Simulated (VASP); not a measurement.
# Ni (Fm-3m) in VASP: a series of runs

The runs below take Ni through single point, with HSE06.

Everything below comes from runs of VASP 6.6.1. Logs are shortened: lines on timing, memory, paths and dates and some standing lists are left out, and cuts for length are marked.

### 1 The cell of the first run

The structure is cubic, space group Fm-3m (No. 225). Conventional cell: a = 3.414 Å, b = 3.414 Å, c = 3.414 Å, α = 90.00°, β = 90.00°, γ = 90.00°. Ni (site symmetry m-3m) has 12 Ni at 2.41 Å within 3.2 Å.

### 2 Single point, HSE06

POSCAR reads:

```
Ni
1.0
    0.0000000000      1.7068933900      1.7068933900
    1.7068933900      0.0000000000      1.7068933900
    1.7068933900      1.7068933900      0.0000000000
Ni
1
Direct
    0.0000000000      0.0000000000      0.0000000000
```

INCAR.step1 reads:

```
PREC = Accurate ; ENCUT = 520
EDIFF = 1E-5 ; ISMEAR = -1
SIGMA = 0.1 ; LREAL = F
LASPH = T ; NELM = 100
ALGO = Normal ; ISIF = 2
LWAVE = T ; LCHARG = F
GGA = PE ; NBANDS = 11
```

INCAR.step2 reads:

```
PREC = Accurate ; ENCUT = 520
EDIFF = 1E-6 ; ISMEAR = -1
SIGMA = 0.1 ; LREAL = F
LASPH = T ; NELM = 100
ALGO = Normal ; ISIF = 2
LWAVE = F ; LCHARG = F
GGA = PE ; LHFCALC = T
HFSCREEN = 0.2079 ; PRECFOCK = Normal
ISTART = 1 ; NBANDS = 11
```

KPOINTS reads:

```
regular mesh
0
Gamma
  6 6 6
```

Potentials or basis: VASP PAW PBE potentials, release 64 (Ni).

The run is started by

```console
cat potpaw_PBE.64/Ni/POTCAR > POTCAR
cp INCAR.step1 INCAR
mpirun -np 1 vasp_std > vasp.out
cp INCAR.step2 INCAR
mpirun -np 1 vasp_std > vasp.out
```

OUTCAR:

```text
PREC = Accurate
   ENCUT = 520
   EDIFF = 1E-6
   ISMEAR = -1
   LREAL = F
   LASPH = T
   NELM = 100
   ISIF = 2
   GGA = PE
   LHFCALC = T
   HFSCREEN = 0.2079
   PRECFOCK = Normal
   ISTART = 1

 ion  position               nearest neighbor table
   1  0.000  0.000  0.000-

  LATTYP: Found a face centered cubic cell.
 ALAT       =     3.4137867800

  Lattice vectors:

 A1 = (   0.0000000000,   1.7068933900,   1.7068933900)
 A2 = (   1.7068933900,   0.0000000000,   1.7068933900)
 A3 = (   1.7068933900,   1.7068933900,   0.0000000000)

Analysis of symmetry for initial positions (statically):
=====================================================================
 Subroutine PRICEL returns:
 Original cell was already a primitive cell.

 Routine SETGRP: Setting up the symmetry group for a
 face centered cubic supercell.

 Subroutine GETGRP returns: Found 48 space group operations
 (whereof 48 operations were pure point group operations)
 out of a pool of 48 trial point group operations.

The static configuration has the point symmetry O_h .

Analysis of symmetry for dynamics (positions and initial velocities):
=====================================================================
 Subroutine PRICEL returns:
 Original cell was already a primitive cell.

 Routine SETGRP: Setting up the symmetry group for a
 face centered cubic supercell.

 Subroutine GETGRP returns: Found 48 space group operations
 (whereof 48 operations were pure point group operations)
 out of a pool of 48 trial point group operations.

The dynamic configuration has the point symmetry O_h .

 Subroutine INISYM returns: Found 48 space group operations
 (whereof 48 operations are pure point group operations),
 and found     1 'primitive' translations

----------------------------------------------------------------------------------------

                                     Primitive cell

  volume of cell :       9.9460

  direct lattice vectors                    reciprocal lattice vectors
     0.000000000  1.706893390  1.706893390    -0.292929836  0.292929836  0.292929836
     1.706893390  0.000000000  1.706893390     0.292929836 -0.292929836  0.292929836
     1.706893390  1.706893390  0.000000000     0.292929836  0.292929836 -0.292929836

[... 82 lines left out ...]
   PSTRESS=    0.0 pullay stress
   NELECT =      10.0000    total number of electrons
   NUPDOWN=      -1.0000    fix difference up-down
   EMIN   =  10.00;   EMAX   =-10.00  energy-range for DOS
   EFERMI =   0.00;   METHOD = LEGACY
   ISMEAR =    -1;   SIGMA  =   0.10  broadening in eV -4-tet -1-fermi 0-gaus
   EFERMI_NEDOS =   21; number of points for ismear=-14 and -15
   IALGO  =     38    algorithm
   IMIX   =      1    mixing-type and parameters
     AMIX     =   0.40;   BMIX     =  1.00
     AMIX_MAG =   1.60;   BMIX_MAG =  1.00
  volume/ion in A,a.u.               =       9.95        67.12
  Fermi-wavevector in a.u.,A,eV,Ry     =   1.640055  3.099255 36.596688  2.689781
  Thomas-Fermi vector in A             =   2.730757
   LORBIT       =      0    0 simple, 1 ext, 2 COOP (PROOUT), +10 PAW based schemes
   GGA     = PE    functional components
   LHFCALC =     T    Hartree Fock is set to
   PRECFOCK=normal    Normal, Fast or Accurate (Low or Medium for compatibility)
   ENCUT4O =  -1.0   cutoff for four orbital integrals eV
   NKREDX  =     1    reduce k-point grid by
   NKREDY  =     1    reduce k-point grid by
   NKREDZ  =     1    reduce k-point grid by
   AEXX    =    0.2500 exact exchange contribution
   HFSCREEN=    0.2079 screening length (either q_TF or 0.3 A-1)
   HFSCREENC=   0.2079 screening length for correlation (either q_TF or 0.3 A-1)
   ENCUTFOCK=  -1.0 apply spherical cutoff to Coloumb kernel
   IVDW    =     0    specifies the selected vdW correction
   LEPSILON=     F    determine dielectric tensor
   LRPA    =     F    only Hartree local field effects (RPA)
 non-spin polarized calculation
  energy-cutoff  :      520.00
  volume of cell :        9.95
 maximum number of plane-waves:       283
 NGX is ok and might be reduce to    18
  NGX = 14; NGY = 14; NGZ = 14

 number of electron       9.9999993 magnetization

 Free energy of the ion-electron system (eV)
  ---------------------------------------------------
  ext. energy  EPLUGINS =         0.00000000
  ---------------------------------------------------
  free energy    TOTEN  =        -6.03457181 eV

  energy without entropy =       -5.98783648  energy(sigma->0) =       -6.01120415

 E-fermi :   9.6614     XC(G=0): -11.1464

 val. band max:        9.5860003916   @ k =   0.5000   0.1667   0.0000
 cond. band min:       9.7220788098   @ k =  -0.3333   0.3333   0.1667
 fundamental gap:      0.1360784183
 Fermi energy:         9.6614284936

 k-point     1 :       0.0000    0.0000    0.0000
  band No.  band energies     occupation
      1      -0.2880      2.00000
      2       7.0549      2.00000
      3       7.0549      2.00000
      4       7.0549      2.00000
      5       7.9511      2.00000
      6       7.9511      2.00000
      7      36.1625      0.00000
      8      41.0905      0.00000
      9      41.0905      0.00000
     10      41.0906      0.00000
     11      44.7362      0.00000
[... 197 lines left out ...]
 k-point    16 :      -0.3333    0.5000    0.1667
  band No.  band energies     occupation
      1       4.5597      2.00000
      2       5.4563      2.00000
      3       7.5914      2.00000
      4       8.2656      2.00000
      5      10.1836      0.01074
      6      17.1190      0.00000
      7      21.9421      0.00000
      8      22.7897      0.00000
      9      24.7779      0.00000
     10      39.3057      0.00000
     11      43.5726      0.00000

------------------------ aborting loop because EDIFF is reached ----------------------------------------

  FORCE on cell =-STRESS in cart. coord.  units (eV):
  Direction    XX          YY          ZZ          XY          YZ          ZX
  --------------------------------------------------------------------------------------
  -------------------------------------------------------------------------------------
  Total        0.7506167      0.7506167      0.7506167      0.0000000      0.0000000      0.0000000
  in kB      120.9148512    120.9148512    120.9148512      0.0000000      0.0000000      0.0000000
  external PRESSURE =     120.9148512 kB  Pullay stress =       0.0000000 kB

 VOLUME and BASIS-vectors are now :
 -----------------------------------------------------------------------------
  energy-cutoff  :      520.00
  volume of cell :        9.95
      direct lattice vectors                 reciprocal lattice vectors
     0.000000000  1.706893390  1.706893390    -0.292929836  0.292929836  0.292929836
     1.706893390  0.000000000  1.706893390     0.292929836 -0.292929836  0.292929836
     1.706893390  1.706893390  0.000000000     0.292929836  0.292929836 -0.292929836

 POSITION                                       TOTAL-FORCE (eV/Angst)
 -----------------------------------------------------------------------------------
      0.00000      0.00000      0.00000        -0.000000     -0.000000     -0.000000
 -----------------------------------------------------------------------------------
    total drift:                                0.000000     -0.000000     -0.000000

  FREE ENERGIE OF THE ION-ELECTRON SYSTEM (eV)
  ---------------------------------------------------
  free  energy   TOTEN  =        -6.0345718122 eV

  energy  without entropy=       -5.9878364834  energy(sigma->0) =       -6.01120415
```

OUTCAR.step1:

```text
PREC = Accurate
   ENCUT = 520
   EDIFF = 1E-5
   ISMEAR = -1
   LREAL = F
[... 431 lines left out ...]

 POSITION                                       TOTAL-FORCE (eV/Angst)
 -----------------------------------------------------------------------------------
      0.00000      0.00000      0.00000         0.000000      0.000000      0.000000
 -----------------------------------------------------------------------------------
    total drift:                                0.000000     -0.000000      0.000000

  FREE ENERGIE OF THE ION-ELECTRON SYSTEM (eV)
  ---------------------------------------------------
  free  energy   TOTEN  =        -5.4339535099 eV

  energy  without entropy=       -5.3571114709  energy(sigma->0) =       -5.39553249
```

Run time: 4.6 min. Hardware: 1 thread of AMD EPYC 7R13 (Zen 3), shared host; peak memory 0.19 GiB.

What came out:

| Property | Result |
| --- | --- |
| Free energy | -6.0346 eV |
| Pressure | 12.1 GPa |
| Band gap on the k mesh | zero (bands 5 and 6 overlap by 2.23 eV) |

Levels at points of the mesh, in eV from the Fermi level:
| k point | band 1 | band 2 | band 3 | band 4 | band 5 | band 6 | band 7 | band 8 | band 9 | band 10 |
| --- | --- | --- | --- | --- | --- | --- | --- | --- | --- | --- |
| (0.00, 0.00, 0.00) | -9.95 | -2.61 | -2.61 | -2.61 | -1.71 | -1.71 | 26.50 | 31.43 | 31.43 | 31.43 |
| (0.50, 0.00, 0.00) | -5.53 | -2.94 | -2.94 | -0.16 | -0.16 | 0.40 | 8.41 | 24.89 | 28.83 | 28.83 |
| (0.50, 0.50, 0.00) | -5.84 | -4.89 | -0.73 | 0.52 | 0.52 | 3.71 | 12.04 | 17.79 | 17.79 | 23.46 |

Caveat: the k points lie up to 0.53 Å⁻¹ apart, too coarse for converged energies and pressures of a metal; the PAW data sets were made with another functional, which shifts forces and pressure a little; the run has no spin polarisation. Spin polarisation is off, so any magnetic state and its effect on volume and gap are missing.

### 3 Single point, HSE06

POSCAR is that of step 2.

INCAR.step1 reads:

```
SYSTEM = Ni
PREC = Accurate ; ENCUT = 520
EDIFF = 1E-5 ; ISMEAR = -1
SIGMA = 0.1 ; LREAL = .FALSE.
LASPH = .TRUE. ; NELM = 60
ALGO = Normal ; ISIF = 2
LWAVE = .TRUE. ; NBANDS = 11
GGA = PE
```

INCAR.step2 reads:

```
SYSTEM = Ni
PREC = Accurate ; ENCUT = 520
EDIFF = 1E-7 ; ISMEAR = -1
SIGMA = 0.1 ; LREAL = .FALSE.
LASPH = .TRUE. ; NELM = 60
ALGO = Normal ; ISIF = 2
LWAVE = .FALSE. ; LCHARG = .TRUE.
GGA = PE ; LHFCALC = .TRUE.
HFSCREEN = 0.2079 ; PRECFOCK = Normal
LELF = .TRUE. ; LVHAR = .TRUE.
NBANDS = 11 ; ISTART = 1
```

KPOINTS reads:

```
Automatic mesh
0
G
  6 6 6
  0 0 0
```

Potentials or basis: VASP PAW PBE potentials, release 64 (Ni).

The run is started by

```console
cat potpaw_PBE.64/Ni/POTCAR > POTCAR
cp INCAR.step1 INCAR
mpirun -np 1 vasp_std > vasp.out
cp INCAR.step2 INCAR
mpirun -np 1 vasp_std > vasp.out
```

OUTCAR:

```text
SYSTEM = Ni
   PREC = Accurate
   ENCUT = 520
   EDIFF = 1E-7
   ISMEAR = -1
   LREAL = .FALSE.
   LASPH = .TRUE.
   NELM = 60
   ISIF = 2
   GGA = PE
   LHFCALC = .TRUE.
   HFSCREEN = 0.2079
   PRECFOCK = Normal
   ISTART = 1

 ion  position               nearest neighbor table
   1  0.000  0.000  0.000-

  LATTYP: Found a face centered cubic cell.
 ALAT       =     3.4137867800

  Lattice vectors:

 A1 = (   0.0000000000,   1.7068933900,   1.7068933900)
 A2 = (   1.7068933900,   0.0000000000,   1.7068933900)
 A3 = (   1.7068933900,   1.7068933900,   0.0000000000)

Analysis of symmetry for initial positions (statically):
=====================================================================
 Subroutine PRICEL returns:
 Original cell was already a primitive cell.

 Routine SETGRP: Setting up the symmetry group for a
 face centered cubic supercell.

 Subroutine GETGRP returns: Found 48 space group operations
 (whereof 48 operations were pure point group operations)
 out of a pool of 48 trial point group operations.

The static configuration has the point symmetry O_h .
[... 163 lines left out ...]
 Fermi energy:         9.6614173511

 k-point     1 :       0.0000    0.0000    0.0000
  band No.  band energies     occupation
      1      -0.2882      2.00000
      2       7.0549      2.00000
      3       7.0549      2.00000
      4       7.0549      2.00000
      5       7.9510      2.00000
      6       7.9510      2.00000
      7      36.1623      0.00000
      8      41.0904      0.00000
      9      41.0904      0.00000
     10      41.0904      0.00000
     11      44.7359      0.00000
[... 197 lines left out ...]
 k-point    16 :      -0.3333    0.5000    0.1667
  band No.  band energies     occupation
      1       4.5596      2.00000
      2       5.4563      2.00000
      3       7.5914      2.00000
      4       8.2654      2.00000
      5      10.1836      0.01074
      6      17.1188      0.00000
      7      21.9418      0.00000
      8      22.7895      0.00000
      9      24.7777      0.00000
     10      39.3055      0.00000
     11      43.5723      0.00000

------------------------ aborting loop because EDIFF is reached ----------------------------------------

  FORCE on cell =-STRESS in cart. coord.  units (eV):
  Direction    XX          YY          ZZ          XY          YZ          ZX
  --------------------------------------------------------------------------------------
  -------------------------------------------------------------------------------------
  Total        0.7697948      0.7697948      0.7697948      0.0000000      0.0000000     -0.0000000
  in kB      124.0041902    124.0041902    124.0041902      0.0000000      0.0000000     -0.0000000
  external PRESSURE =     124.0041902 kB  Pullay stress =       0.0000000 kB

 VOLUME and BASIS-vectors are now :
 -----------------------------------------------------------------------------
  energy-cutoff  :      520.00
  volume of cell :        9.95
      direct lattice vectors                 reciprocal lattice vectors
     0.000000000  1.706893390  1.706893390    -0.292929836  0.292929836  0.292929836
     1.706893390  0.000000000  1.706893390     0.292929836 -0.292929836  0.292929836
     1.706893390  1.706893390  0.000000000     0.292929836  0.292929836 -0.292929836

 POSITION                                       TOTAL-FORCE (eV/Angst)
 -----------------------------------------------------------------------------------
      0.00000      0.00000      0.00000         0.000000      0.000000      0.000000
 -----------------------------------------------------------------------------------
    total drift:                               -0.000000      0.000000      0.000000

  FREE ENERGIE OF THE ION-ELECTRON SYSTEM (eV)
  ---------------------------------------------------
  free  energy   TOTEN  =        -6.0345710514 eV

  energy  without entropy=       -5.9878405991  energy(sigma->0) =       -6.01120583
```

Run time: 6.2 min. Hardware: 1 thread of AMD EPYC 7R13 (Zen 3), shared host; peak memory 0.19 GiB.

What came out:

| Item | Value |
| --- | --- |
| Free energy | -6.0346 eV |
| Pressure | 12.4 GPa |
| Band gap on the k mesh | zero (bands 5 and 6 overlap by 2.23 eV) |

Levels at points of the mesh, in eV from the Fermi level:
| k point | band 2 | band 3 | band 4 | band 5 | band 6 | band 7 | band 8 | band 9 |
| --- | --- | --- | --- | --- | --- | --- | --- | --- |
| (0.00, 0.00, 0.00) | -2.61 | -2.61 | -2.61 | -1.71 | -1.71 | 26.50 | 31.43 | 31.43 |
| (0.50, 0.00, 0.00) | -2.94 | -2.94 | -0.16 | -0.16 | 0.40 | 8.41 | 24.89 | 28.83 |
| (0.50, 0.50, 0.00) | -4.89 | -0.73 | 0.52 | 0.52 | 3.71 | 12.04 | 17.79 | 17.79 |

Caveat: the k points lie up to 0.53 Å⁻¹ apart, too coarse for converged energies and pressures of a metal; the PAW data sets were made with another functional, which shifts forces and pressure a little; the run has no spin polarisation. Spin polarisation is off, so any magnetic state and its effect on volume and gap are missing.

### 4 Single point, HSE06

This run uses another cell than the first one, of 10.27 Å³/atom.

POSCAR reads:

```
Ni
1.0
    0.0000000000      1.7252484897      1.7252484897
    1.7252484897      0.0000000000      1.7252484897
    1.7252484897      1.7252484897      0.0000000000
Ni
1
Direct
    0.0000000000      0.0000000000      0.0000000000
```

INCAR.step1 reads:

```
SYSTEM = Ni
PREC     = Accurate       ! precision mode
ENCUT    = 520            ! plane-wave cutoff, eV
EDIFF    = 1E-5           ! SCF threshold, eV
ISMEAR   = -1             ! smearing method
SIGMA    = 0.1            ! smearing width, eV
LREAL    = .FALSE.        ! projectors in reciprocal space
LASPH    = .TRUE.         ! aspherical terms in the spheres
NELM     = 60             ! most SCF steps
ALGO     = Normal         ! electronic algorithm
ISIF     = 2              ! what is computed and relaxed
LWAVE    = .TRUE.         ! write WAVECAR
LCHARG   = .FALSE.        ! write CHGCAR
GGA      = PE             ! functional
NBANDS   = 11             ! bands
```

INCAR.step2 reads:

```
SYSTEM = Ni
PREC     = Accurate       ! precision mode
ENCUT    = 520            ! plane-wave cutoff, eV
EDIFF    = 1E-6           ! SCF threshold, eV
ISMEAR   = -1             ! smearing method
SIGMA    = 0.1            ! smearing width, eV
LREAL    = .FALSE.        ! projectors in reciprocal space
LASPH    = .TRUE.         ! aspherical terms in the spheres
NELM     = 60             ! most SCF steps
ALGO     = Normal         ! electronic algorithm
ISIF     = 2              ! what is computed and relaxed
LWAVE    = .FALSE.        ! write WAVECAR
LCHARG   = .FALSE.        ! write CHGCAR
GGA      = PE             ! functional
LHFCALC  = .TRUE.         ! exact exchange
HFSCREEN = 0.2079         ! screening, 1/A
PRECFOCK = Normal       
ISTART   = 1            
NBANDS   = 11             ! bands
```

KPOINTS is that of step 3.

The run is started by

```console
cat potpaw_PBE.64/Ni/POTCAR > POTCAR
cp INCAR.step1 INCAR
mpirun -np 1 vasp_std > vasp.out
cp INCAR.step2 INCAR
mpirun -np 1 vasp_std > vasp.out
```

Run time: 4.9 min. Hardware: 1 thread of AMD EPYC 7R13 (Zen 3), shared host; peak memory 0.19 GiB.

The run converged. Its results:

```yaml
Free_energy: -6.0514 eV
Pressure: 4.3 GPa
Band_gap_on_the_k_mesh: zero (bands 5 and 6 overlap by 2.17 eV)
```

Levels at points of the mesh, in eV from the Fermi level:
| k point | band 2 | band 3 | band 4 | band 5 | band 6 | band 7 | band 8 | band 9 |
| --- | --- | --- | --- | --- | --- | --- | --- | --- |
| (0.00, 0.00, 0.00) | -2.49 | -2.49 | -2.49 | -1.67 | -1.67 | 26.20 | 30.89 | 30.89 |
| (0.50, 0.00, 0.00) | -2.83 | -2.83 | -0.16 | -0.16 | 0.46 | 8.14 | 24.61 | 28.23 |
| (0.50, 0.50, 0.00) | -4.67 | -0.73 | 0.51 | 0.51 | 3.68 | 11.72 | 17.46 | 17.46 |

Caveat: the k points lie up to 0.53 Å⁻¹ apart, too coarse for converged energies and pressures of a metal; the PAW data sets were made with another functional, which shifts forces and pressure a little; the run has no spin polarisation. Spin polarisation is off, so any magnetic state and its effect on volume and gap are missing.

(Continued in part 2 of 2.)
